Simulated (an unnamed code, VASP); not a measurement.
# Ge: VASP beside the unnamed code

The input INCAR:

```
SYSTEM = Ge
  ALGO = Normal
  EDIFF = 1E-6
  ENCUT = 500
  GGA = PE
  GGA_COMPAT = .FALSE.
  ISIF = 2
  ISMEAR = 0
  LASPH = .TRUE.
  LCHARG = .TRUE.
  LELF = .TRUE.
  LREAL = .FALSE.
  LVHAR = .TRUE.
  LWAVE = .FALSE.
  NBANDS = 36
  NELM = 120
  PREC = Accurate
  SIGMA = 0.1
```

File KPOINTS:

```
k-points
0
G
  10 8 10
  0 0 0
```

File POSCAR:

```
Ge
1.0
    3.9840193314      0.0000000000      0.0000000000
    0.0000000000      5.6342541952      0.0000000000
    0.0000000000      0.0000000000      4.1191951651
Ge
4
Direct
    0.0000000000     -0.0024264318      0.0000000000
    0.5000000000      0.2524264318      0.0000000000
    0.5000000000      0.4975735682      0.5000000000
    0.0000000000      0.7524264318      0.5000000000
```

Input for the unnamed code:

```yaml
crystal:
  lattice:
    - [3.9840193332, 0.0, 0.0]
    - [0.0, 5.6342541978, 0.0]
    - [0.0, 0.0, 4.1191951645]
  atoms:
    - { symbol: Ge, position: [0.0, -0.0024264317, 0.0] }
    - { symbol: Ge, position: [0.5, 0.2524264317, 0.0] }
    - { symbol: Ge, position: [0.5, 0.4975735683, 0.5] }
    - { symbol: Ge, position: [0.0, 0.7524264317, 0.5] }
basis:
  ecutwfc: 420
kpoints:
  mp_grid: { grid: [10, 8, 10] }
  band_path:
    path:
      - [[0.0, 0.0, 0.0], [0.0, 1.0, 0.0], [-0.25, 1.0, 0.0]]
      - [[-0.75, 0.0, 0.0], [0.0, 0.0, 0.0], [0.0, 0.0, 0.76725256]]
      - [[0.0, 1.0, 0.23274744], [0.0, 1.0, 0.0]]
      - [[0.0, 0.0, 0.0], [-0.5, 0.5, 0.0], [-0.5, 0.5, 0.5], [0.0, 0.5, 0.5], [0.0, 0.0, 0.0], [-0.5, 0.0, 0.5], [-0.5, 0.5, 0.5]]
    npoints: 10
hamiltonian:
  xc: pbe
  pseudopotentials: { kind: paw, paw: { folder: soft_1 } }
scf:
  occupations: { method: gaussian, width: 0.1 }
  n_extra_bands: 8
output:
  forces: true
  stress: true
  eigenvalues: true
  dos: { projected: false, de: 0.02, nscf_kmesh: { grid: [15, 12, 15] } }
  write_density: true
  write_potential: true
  elf: true
  volumetric_format: npy
```

Alike in both runs: task single point; functional PBE; k mesh 10 × 8 × 10; occupations gaussian, width 0.1 eV; no spin polarisation.

```csv
,VASP,unnamed code
version,VASP 6.6.1,unnamed code
potentials or method,"VASP PAW PBE potentials, release 64 (Ge_d)","scalar-relativistic, plane waves, PAW"
plane-wave cutoff (eV),500,420
valence electrons in the cell,56,56
```

The unnamed code gave:

```
gap on the k mesh at the Fermi level (eV)                     : none
pressure (GPa)                                                : 2.2
traceless stress, the component that is largest in VASP (GPa) : -2.19
```

Task: What did VASP give for the same quantities?

Result: gap on the k mesh at the Fermi level (eV): none; pressure (GPa): 2.0; traceless stress, the component that is largest in VASP (GPa): -2.18.

A gap of «none» marks a metal or a gap that the smearing closes. With one functional, cell and mesh, what is left measures potentials, basis and numerics.

Cost of the runs:

|  | VASP | unnamed code |
| --- | --- | --- |
| wall time | not given | 7.8 s |
| run on | 1 core | 6 threads |
| processor | virtual AMD Turin | Intel Xeon 6975P-C (Granite Rapids) |
| launch command | `mpirun -np 1 vasp_std > vasp.out` | `dft run input.yaml --threads 6 --pin off --max-ram 18432MiB --backend cpu --events-out ev --progress --plain --runs-dir out` |

Each run was timed once on a shared host, so it is rough. A time includes anything else that the run computed. The unnamed code was a development build.
